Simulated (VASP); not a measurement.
Cu7NiO4: single point with PBEsol

Cu7NiO4:

```
CELL_PARAMETERS angstrom
0.00000 4.26960 4.26960
4.26960 0.00000 4.26960
4.26960 4.26960 0.00000
ATOMIC_POSITIONS crystal
Ni 0.12500 0.12500 0.12500
Cu 0.62500 0.62500 0.62500
Cu 0.12500 0.12500 0.62500
Cu 0.62500 0.62500 0.12500
Cu 0.62500 0.12500 0.12500
Cu 0.12500 0.62500 0.62500
Cu 0.12500 0.62500 0.12500
Cu 0.62500 0.12500 0.62500
O 0.99644 0.99644 0.99644
O 0.49981 0.49981 0.49981
O 0.25356 0.25356 0.25356
O 0.75019 0.75019 0.75019
```

- Program: VASP 6.6.1
- Task: single point
- Functional: PBEsol
- Potentials or basis: VASP PAW PBE potentials, release 64 (Ni, Cu, O)
- Cutoff: 600 eV
- k mesh: 4 × 4 × 4
- Occupations: gaussian, width 0.05 eV
- Spin: collinear spin, ferromagnetic start
- Starting moments: [1.1, 0.0, 0.0, 0.0, 0.0, 0.0, 0.0, 0.0, 0.0, 0.0, 0.0, 0.0] μB
- Fixed moment: 1.1 μB
- Dipole correction: no
- Further INCAR settings: ALGO = Normal; EDIFF = 1e-06; NBANDS = 72

| Quantity | Value |
| --- | --- |
| Pressure | -4.4 GPa |
| Largest force | 0.766 eV/Å |
| Net moment | 1.10 μB per cell |
| Site moments | Ni +0.66; Cu +0.02, +0.03, +0.08 (each value once); O +0.01, +0.03 (each value once) μB |
| Valence electrons inside the program's atomic spheres | Ni 9.11; Cu 9.97, 9.99, 9.96 (each value once); O 5.00 |

Forces on the atoms (eV/Å):
```
Ni   0.000  0.000  0.000
Cu   0.000  0.000  0.000
Cu   0.000  0.000  0.000
Cu   0.000  0.000  0.000
Cu   0.000  0.000  0.000
Cu   0.000  0.000  0.000
Cu   0.000  0.000  0.000
Cu   0.000  0.000  0.000
O    0.442  0.442  0.442
O    0.061  0.061  0.061
O   -0.442 -0.442 -0.442
O   -0.061 -0.061 -0.061
```

Stress tensor (GPa, compression positive):
```
-4.37 -0.92 -0.92
-0.92 -4.37 -0.92
-0.92 -0.92 -4.37
```

Wall time 19 min on 1 thread of Intel Xeon 8259CL, with other jobs on the host, peak memory 0.56 GiB.

Caveat: the cell stands under tension; the PAW data sets were made with another functional, which shifts forces and pressure a little; the total moment is fixed, so each spin has its own Fermi level and the state may be an excited one.
